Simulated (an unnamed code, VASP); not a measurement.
LiNbO3: VASP beside the unnamed code

```
Li Nb O
1.0
     2.56890    1.48316    4.40958
    -2.56890    1.48316    4.40958
     0.00000   -2.96631    4.40958
Li Nb O
2 2 6
Direct
  0.75000 0.75000 0.75000
  0.25000 0.25000 0.25000
  0.50000 0.50000 0.50000
  0.00000 0.00000 0.00000
  0.61887 0.88113 0.25000
  0.25000 0.61887 0.88113
  0.88113 0.25000 0.61887
  0.75000 0.38113 0.11887
  0.38113 0.11887 0.75000
  0.11887 0.75000 0.38113
```

Change from the starting cell: z stretched by -2 %, ions relaxed.

Alike in both runs: functional PBE; k mesh 7 × 7 × 7; occupations fermi-dirac, width 0.02 eV; no spin polarisation.

The unnamed code relaxed the structure, and its values are those at the end. VASP's run is a single point on that final structure, the one shown.

```csv
,VASP,unnamed code
version,VASP 6.6.1,unnamed code
potentials or method,"VASP PAW PBE potentials, release 64 (Li_sv, Nb_sv, O)","plane-wave PAW, scalar-relativistic"
plane-wave cutoff (eV),520,420
valence electrons in the cell,68,68
```

The unnamed code gave:

* gap on the k mesh at the Fermi level (eV): 2.66
* rms of the force components (eV/Å): 0.001

**Question.** What did VASP give for the same quantities?

**Answer.** gap on the k mesh at the Fermi level (eV): 2.64; rms of the force components (eV/Å): 0.015.

The functional is the same, so the differences come from potentials, cutoffs and numerics. The unnamed code's warnings: stress scf threshold loose.

Noted on VASP's run: the cutoff is under 1.25 times that of the potentials, so the pressure is a little rough.

Cost of the runs:

|  | VASP | unnamed code |
| --- | --- | --- |
| wall time | not given | 9.2 s |
| run on | 1 core | 4 threads |
| processor | Intel Xeon Platinum 8488C (Sapphire Rapids) | Arm Neoverse V1 |
| launch command | `mpirun -np 1 vasp_std > vasp.out` | `dft run input.yaml --threads 4 --pin off --max-ram 8192MiB --backend cpu --events-out ev --progress --plain --runs-dir out` |

Each run was timed once on a shared host, so it is rough. The unnamed code's time covers its whole relaxation, of 3 steps. The unnamed code was a development build.
